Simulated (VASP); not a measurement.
# TiO2 (Fm-3m) in VASP: single point with PBE0

Aim: the single point of TiO2 with PBE0.

Program: VASP 6.6.1. These are calculated values, not measurements. Logs are shortened: lines on timing, memory, paths and dates and some standing lists are left out, and cuts for length are marked.

## 1. The cell of the first run

It takes space group Fm-3m (No. 225, cubic). Conventional cell: a = 4.781 Å, b = 4.781 Å, c = 4.781 Å, α = 90.00°, β = 90.00°, γ = 90.00°. Ti (site symmetry m-3m) has 8 O at 2.07 Å within 2.7 Å. Within 2.7 Å of O (site symmetry -43m) lie 4 Ti at 2.07 Å and 6 O at 2.39 Å.

## 2. Single point, PBE0

File POSCAR:

```
TiO2
1.0
    0.0000000000      2.3905765246      2.3905765246
    2.3905765246      0.0000000000      2.3905765246
    2.3905765246      2.3905765246      0.0000000000
Ti O
1 2
Direct
    0.0000000000      0.0000000000      0.0000000000
    0.2500000000      0.2500000000      0.2500000000
    0.7500000000      0.7500000000      0.7500000000
```

File INCAR.step1:

```
SYSTEM = TiO2
  PREC = Accurate
  ENCUT = 520
  EDIFF = 1E-5
  ISMEAR = 0
  SIGMA = 0.05
  LREAL = .False.
  LASPH = .True.
  NELM = 120
  ALGO = Normal
  ISIF = 2
  LWAVE = .True.
  LCHARG = .False.
  NBANDS = 19
  GGA = PE
  GGA_COMPAT = .False.
```

File INCAR.step2:

```
SYSTEM = TiO2
  PREC = Accurate
  ENCUT = 520
  EDIFF = 1E-6
  ISMEAR = 0
  SIGMA = 0.05
  LREAL = .False.
  LASPH = .True.
  NELM = 120
  ALGO = Normal
  ISIF = 2
  LWAVE = .False.
  LCHARG = .False.
  GGA = PE
  LHFCALC = .True.
  AEXX = 0.25
  PRECFOCK = Normal
  NBANDS = 19
  ISTART = 1
  GGA_COMPAT = .False.
```

File KPOINTS:

```
Automatic mesh
0
Gamma
  6 6 6
  0 0 0
```

Potentials or basis: VASP PAW PBE potentials, release 64 (Ti_sv, O).

Launch:

```sh
cat potpaw_PBE.64/Ti_sv/POTCAR potpaw_PBE.64/O/POTCAR > POTCAR
cp INCAR.step1 INCAR
mpirun -np 1 vasp_std > vasp.out
cp INCAR.step2 INCAR
mpirun -np 1 vasp_std > vasp.out
```

OUTCAR:

```text
SYSTEM = TiO2
   PREC = Accurate
   ENCUT = 520
   EDIFF = 1E-6
   ISMEAR = 0
   LREAL = .False.
   LASPH = .True.
   NELM = 120
   ISIF = 2
   GGA = PE
   LHFCALC = .True.
   AEXX = 0.25
   PRECFOCK = Normal
   ISTART = 1

 ion  position               nearest neighbor table
   1  0.000  0.000  0.000-   3 2.07   3 2.07   3 2.07   2 2.07   3 2.07   2 2.07   2 2.07   2 2.07

   2  0.250  0.250  0.250-   1 2.07   1 2.07   1 2.07   1 2.07
   3  0.750  0.750  0.750-   1 2.07   1 2.07   1 2.07   1 2.07

  LATTYP: Found a face centered cubic cell.
 ALAT       =     4.7811530492

  Lattice vectors:

 A1 = (   0.0000000000,   2.3905765246,   2.3905765246)
 A2 = (   2.3905765246,   0.0000000000,   2.3905765246)
 A3 = (   2.3905765246,   2.3905765246,   0.0000000000)

Analysis of symmetry for initial positions (statically):
=====================================================================
 Subroutine PRICEL returns:
 Original cell was already a primitive cell.

 Routine SETGRP: Setting up the symmetry group for a
 face centered cubic supercell.

 Subroutine GETGRP returns: Found 48 space group operations
 (whereof 48 operations were pure point group operations)
 out of a pool of 48 trial point group operations.

The static configuration has the point symmetry O_h .

Analysis of symmetry for dynamics (positions and initial velocities):
=====================================================================
 Subroutine PRICEL returns:
 Original cell was already a primitive cell.

 Routine SETGRP: Setting up the symmetry group for a
 face centered cubic supercell.

 Subroutine GETGRP returns: Found 48 space group operations
 (whereof 48 operations were pure point group operations)
 out of a pool of 48 trial point group operations.

The dynamic configuration has the point symmetry O_h .

 Subroutine INISYM returns: Found 48 space group operations
 (whereof 48 operations are pure point group operations),
 and found     1 'primitive' translations

----------------------------------------------------------------------------------------

                                     Primitive cell

  volume of cell :      27.3236

  direct lattice vectors                    reciprocal lattice vectors
     0.000000000  2.390576525  2.390576525    -0.209154568  0.209154568  0.209154568
     2.390576525  0.000000000  2.390576525     0.209154568 -0.209154568  0.209154568
     2.390576525  2.390576525  0.000000000     0.209154568  0.209154568 -0.209154568

  length of vectors
     3.380785743  3.380785743  3.380785743     0.362266338  0.362266338  0.362266338

  position of ions in fractional coordinates (direct lattice)
     0.000000000  0.000000000  0.000000000
     0.250000000  0.250000000  0.250000000
     0.750000000  0.750000000  0.750000000

  ion indices of the primitive-cell ions
   primitive index   ion index
                 1           1
                 2           2
                 3           3

----------------------------------------------------------------------------------------

 KPOINTS: Automatic mesh

Automatic generation of k-mesh.
 Grid dimensions read from file:
 generate k-points for:    6    6    6

 Generating k-lattice:

  Cartesian coordinates                     Fractional coordinates (reciprocal lattice)
    -0.034859095  0.034859095  0.034859095     0.166666667  0.000000000  0.000000000
     0.034859095 -0.034859095  0.034859095     0.000000000  0.166666667  0.000000000
     0.034859095  0.034859095 -0.034859095     0.000000000  0.000000000  0.166666667

  Length of vectors
     0.060377723  0.060377723  0.060377723

  Shift w.r.t. Gamma in fractional coordinates (k-lattice)
     0.000000000  0.000000000  0.000000000

 Subroutine IBZKPT returns following result:
 ===========================================

 Found     16 irreducible k-points:

 Following reciprocal coordinates:
            Coordinates               Weight
  0.000000  0.000000  0.000000      1.000000
  0.166667  0.000000  0.000000      8.000000
  0.333333  0.000000  0.000000      8.000000
  0.500000  0.000000  0.000000      4.000000
  0.166667  0.166667  0.000000      6.000000
  0.333333  0.166667  0.000000     24.000000
[... 8 lines left out ...]
 -0.333333  0.333333  0.166667     24.000000
 -0.333333  0.500000  0.166667     12.000000
   k-points           NKPTS =     16   k-points in BZ     NKDIM =    216   number of bands    NBANDS=     19
   number of dos      NEDOS =    301   number of ions     NIONS =      3
   total plane-waves  NPLWV =  21952
   dimension x,y,z NGX =    28 NGY =   28 NGZ =   28
   dimension x,y,z NGXF=    56 NGYF=   56 NGZF=   56
   ions per type =               1   2
   NGX,Y,Z   is equivalent  to a cutoff of  13.77, 13.77, 13.77 a.u.
   NGXF,Y,Z  is equivalent  to a cutoff of  27.54, 27.54, 27.54 a.u.
 SYSTEM =  TiO2
   PREC   = accura    normal or accurate (medium, high low for compatibility)
   ISTART =      1    job   : 0-new  1-cont  2-samecut
   ICHARG =      0    charge: 1-file 2-atom 10-const
   ISPIN  =      1    spin polarized calculation?
   LNONCOLLINEAR =      F non collinear calculations
   LSORBIT =      F    spin-orbit coupling
   LASPH  =      T    aspherical Exc in radial PAW
   ENCUT  =  520.0 eV  38.22 Ry    6.18 a.u.   6.29  6.29  6.29*2*pi/ulx,y,z
   NELM   =    120;   NELMIN=  2; NELMDL=  0     # of ELM steps
   EDIFF  = 0.1E-05   stopping-criterion for ELM
   LREAL  =      F    real-space projection
   EDIFFG = 0.1E-04   stopping-criterion for IOM
   NSW    =      0    number of steps for IOM
   IBRION =     -1    ionic relax: 0-MD 1-quasi-New 2-CG
   NFREE  =      0    steps in history (QN), initial steepest desc. (CG)
   ISIF   =      2    stress and relaxation
   ISYM   =      3    0-nonsym 1-usesym 2-fastsym
   POTIM  = 0.5000    time-step for ionic-motion
   TEBEG  =    0.0;   TEEND  =   0.0 temperature during run
   PSTRESS=    0.0 pullay stress
   NELECT =      24.0000    total number of electrons
   NUPDOWN=      -1.0000    fix difference up-down
   EMIN   =  10.00;   EMAX   =-10.00  energy-range for DOS
   EFERMI =   0.00;   METHOD = LEGACY
   ISMEAR =     0;   SIGMA  =   0.05  broadening in eV -4-tet -1-fermi 0-gaus
   EFERMI_NEDOS =   21; number of points for ismear=-14 and -15
   IALGO  =     38    algorithm
   IMIX   =      1    mixing-type and parameters
     AMIX     =   0.40;   BMIX     =  1.00
     AMIX_MAG =   1.60;   BMIX_MAG =  1.00
  volume/ion in A,a.u.               =       9.11        61.46
  Fermi-wavevector in a.u.,A,eV,Ry     =   1.567831  2.962771 33.444402  2.458094
  Thomas-Fermi vector in A             =   2.669952
   LORBIT       =      0    0 simple, 1 ext, 2 COOP (PROOUT), +10 PAW based schemes
   GGA     = PE    functional components
   LHFCALC =     T    Hartree Fock is set to
   PRECFOCK=normal    Normal, Fast or Accurate (Low or Medium for compatibility)
   ENCUT4O =  -1.0   cutoff for four orbital integrals eV
   NKREDX  =     1    reduce k-point grid by
   NKREDY  =     1    reduce k-point grid by
   NKREDZ  =     1    reduce k-point grid by
   AEXX    =    0.2500 exact exchange contribution
   HFSCREEN=    0.0000 screening length (either q_TF or 0.3 A-1)
   HFSCREENC=   0.0000 screening length for correlation (either q_TF or 0.3 A-1)
   ENCUTFOCK=  -1.0 apply spherical cutoff to Coloumb kernel
   IVDW    =     0    specifies the selected vdW correction
   LEPSILON=     F    determine dielectric tensor
   LRPA    =     F    only Hartree local field effects (RPA)
 non-spin polarized calculation
 Gauss-broadening in eV      SIGMA  =   0.05
  energy-cutoff  :      520.00
  volume of cell :       27.32
 maximum number of plane-waves:       754
 NGX is ok and might be reduce to    28
  NGX = 20; NGY = 20; NGZ = 20

 number of electron      23.9999997 magnetization

 Free energy of the ion-electron system (eV)
  ---------------------------------------------------
  ext. energy  EPLUGINS =         0.00000000
  ---------------------------------------------------
  free energy    TOTEN  =       -34.41390191 eV

  energy without entropy =      -34.41390191  energy(sigma->0) =      -34.41390191

 E-fermi :   6.7041     XC(G=0):  -9.6567

 val. band max:        6.3442384004   @ k =   0.5000   0.5000   0.0000
 cond. band min:       9.6923474881   @ k =   0.0000   0.0000   0.0000
 fundamental gap:      3.3481090877
 Fermi energy:         6.7041083934

 k-point     1 :       0.0000    0.0000    0.0000
  band No.  band energies     occupation
      1     -55.9814      2.00000
      2     -30.3738      2.00000
      3     -30.3738      2.00000
      4     -30.3738      2.00000
      5     -15.4290      2.00000
      6     -11.2579      2.00000
[... 11 lines left out ...]
     18      16.2232      0.00000
     19      22.8119      0.00000

 k-point     2 :       0.1667    0.0000    0.0000
  band No.  band energies     occupation
      1     -55.9751      2.00000
      2     -30.4490      2.00000
      3     -30.3833      2.00000
      4     -30.3833      2.00000
      5     -15.0772      2.00000
      6     -11.6620      2.00000
[... 11 lines left out ...]
     18      17.2325      0.00000
     19      22.7538      0.00000

 k-point     3 :       0.3333    0.0000    0.0000
  band No.  band energies     occupation
      1     -55.9625      2.00000
      2     -30.5947      2.00000
      3     -30.4025      2.00000
      4     -30.4025      2.00000
      5     -14.2750      2.00000
      6     -12.4283      2.00000
[... 11 lines left out ...]
     18      18.7177      0.00000
     19      23.0674      0.00000

 k-point     4 :       0.5000    0.0000    0.0000
  band No.  band energies     occupation
      1     -55.9562      2.00000
      2     -30.6655      2.00000
      3     -30.4120      2.00000
      4     -30.4120      2.00000
      5     -13.7179      2.00000
      6     -12.9061      2.00000
[... 231 lines left out ...]
     18      19.5518      0.00000
     19      23.6598      0.00000

 k-point    15 :      -0.3333    0.3333    0.1667
  band No.  band energies     occupation
      1     -55.9498      2.00000
      2     -30.6020      2.00000
      3     -30.5323      2.00000
      4     -30.4460      2.00000
      5     -13.2756      2.00000
      6     -13.0676      2.00000
[... 11 lines left out ...]
     18      20.0194      0.00000
     19      24.5138      0.00000

 k-point    16 :      -0.3333    0.5000    0.1667
  band No.  band energies     occupation
      1     -55.9477      2.00000
      2     -30.6239      2.00000
      3     -30.5191      2.00000
      4     -30.4662      2.00000
      5     -13.1884      2.00000
      6     -13.0487      2.00000
[... 11 lines left out ...]
     18      20.3715      0.00000
     19      24.3450      0.00000

------------------------ aborting loop because EDIFF is reached ----------------------------------------

  FORCE on cell =-STRESS in cart. coord.  units (eV):
  Direction    XX          YY          ZZ          XY          YZ          ZX
  --------------------------------------------------------------------------------------
  -------------------------------------------------------------------------------------
  Total       -0.1547123     -0.1547123     -0.1547123      0.0000000     -0.0000000     -0.0000000
  in kB       -9.0718818     -9.0718818     -9.0718818      0.0000000     -0.0000000     -0.0000000
  external PRESSURE =      -9.0718818 kB  Pullay stress =       0.0000000 kB

 VOLUME and BASIS-vectors are now :
 -----------------------------------------------------------------------------
  energy-cutoff  :      520.00
  volume of cell :       27.32
      direct lattice vectors                 reciprocal lattice vectors
     0.000000000  2.390576525  2.390576525    -0.209154568  0.209154568  0.209154568
     2.390576525  0.000000000  2.390576525     0.209154568 -0.209154568  0.209154568
     2.390576525  2.390576525  0.000000000     0.209154568  0.209154568 -0.209154568

 POSITION                                       TOTAL-FORCE (eV/Angst)
 -----------------------------------------------------------------------------------
      0.00000      0.00000      0.00000        -0.000000     -0.000000     -0.000000
      1.19529      1.19529      1.19529         0.000000      0.000000      0.000000
      3.58586      3.58586      3.58586        -0.000000     -0.000000     -0.000000
 -----------------------------------------------------------------------------------
    total drift:                               -0.000000     -0.000000     -0.000000

  FREE ENERGIE OF THE ION-ELECTRON SYSTEM (eV)
  ---------------------------------------------------
  free  energy   TOTEN  =       -34.4139019050 eV

  energy  without entropy=      -34.4139019050  energy(sigma->0) =      -34.41390191
```

Run time: 1.7 h. Hardware: 1 thread of Intel Xeon 8259CL, shared host; peak memory 0.17 GiB.

Results:

- Free energy: -34.4139 eV
- Pressure: -0.9 GPa
- Band gap on the k mesh: 3.35 eV (least direct gap 4.10 eV)

Levels at points of the mesh, in eV from the valence-band top:
```csv
k point,band 9,band 10,band 11,band 12,band 13,band 14,band 15,band 16
"(0.00, 0.00, 0.00)",-6.77,-1.02,-1.02,-1.02,3.35,3.35,7.76,7.76
"(0.50, 0.00, 0.00)",-3.80,-3.79,-2.91,-2.91,3.70,3.70,4.98,7.37
"(0.50, 0.50, 0.00)",-5.24,-2.40,-2.40,0.00,4.10,4.24,4.99,6.37
```

Caveat: the PAW data sets were made with another functional, which shifts forces and pressure a little. A k mesh can miss the band edges.
